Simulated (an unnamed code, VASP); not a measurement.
Hg2SeO: VASP beside the unnamed code

Contents of POSCAR:

```
Hg2SeO
1.0
    4.0755799512      0.0000000000      0.0000000000
    0.0000000000      4.0755799512      0.0000000000
    0.0000000000      0.0000000000      5.5108817031
O Hg Se
1 2 1
Direct
    0.0000000000      0.0000000000      0.0000000000
    0.0000000000      0.5000000000      0.8050886550
    0.5000000000      0.0000000000      0.1949113450
    0.5000000000      0.5000000000      0.5000000000
```

File INCAR.step1:

```
ALGO = Normal
EDIFF = 1E-4
ENCUT = 520
GGA = PE
ISMEAR = -1
LASPH = T
LCHARG = F
LREAL = F
LWAVE = T
NBANDS = 26
NELM = 80
PREC = Accurate
SIGMA = 0.02
```

INCAR.step2

```
ALGO = Normal
EDIFF = 1E-7
ENCUT = 520
ISIF = 2
ISMEAR = -1
ISTART = 1
LASPH = T
LCHARG = F
LMIXTAU = T
LREAL = F
LWAVE = F
METAGGA = R2SCAN
NBANDS = 26
NELM = 80
PREC = Accurate
SIGMA = 0.02
```

Contents of KPOINTS:

```
k-points
0
Gamma
  6 6 6
```

Input for the unnamed code:

```yaml
crystal:
  lattice:
    - [4.0755799512, 0.0, 0.0]
    - [0.0, 4.0755799512, 0.0]
    - [0.0, 0.0, 5.5108817031]
  atoms:
    - { symbol: O, position: [0.0, 0.0, 0.0] }
    - { symbol: Hg, position: [0.0, 0.5, 0.805088655] }
    - { symbol: Se, position: [0.5, 0.5, 0.5] }
    - { symbol: Hg, position: [0.5, 0.0, 0.194911345] }
kpoints:
  mp_grid: { grid: [6, 6, 6] }
  band_path:
    path:
      - [0.0, 0.0, 0.0]
      - [0.0, 0.5, 0.0]
      - [0.5, 0.5, 0.0]
      - [0.0, 0.0, 0.5]
      - [0.0, 0.5, 0.5]
      - [0.5, 0.5, 0.5]
      - [0.0, 0.0, 0.1]
    npoints: 1
hamiltonian:
  xc: r2scan
scf:
  occupations: { method: fermi_dirac, width: 0.02 }
  n_extra_bands: 5
output:
  forces: true
  stress: true
  eigenvalues: true
```

Alike in both runs: task single point; functional r2SCAN; k mesh 6 × 6 × 6; occupations fermi-dirac, width 0.02 eV; no spin polarisation.

```csv
,VASP,unnamed code
version,VASP 6.6.1,unnamed code
potentials or method,"VASP PAW PBE potentials, release 64 (O, Hg, Se)","plane waves, PAW"
plane-wave cutoff (eV),520,500
valence electrons in the cell,36,62
```

VASP gave:

| Item | Value |
| --- | --- |
| pressure (GPa) | 0.6 |
| rms of the force components (eV/Å) | 0.020 |

Question: Estimate the unnamed code's values.

Answer: Pressure (GPa): 0.0; rms of the force components (eV/Å): 0.001.

VASP's potentials were made for PBE, not for r2SCAN. With one functional, cell and mesh, what is left measures potentials, basis and numerics. VASP's potentials hold 36 valence electrons a cell and the unnamed code's 62, so a difference there can come from the potentials and not from the codes.

Spin-orbit coupling is off throughout.

Time and hardware:

|  | VASP | unnamed code |
| --- | --- | --- |
| wall time | not given | 15 s |
| run on | 1 core | 2 threads |
| processor | Intel Xeon 8259CL | Arm Neoverse V2 |
| launch command | `mpirun -np 1 vasp_std > vasp.out` | `dft run input.yaml --threads 2 --pin off --max-ram 2764MiB --backend cpu --events-out ev --progress --plain --runs-dir out` |

Each time is that of a single run on a shared host, so it is rough. A run may also have computed things that aren't shown. The unnamed code was a development build. These times show the scale of the cost.
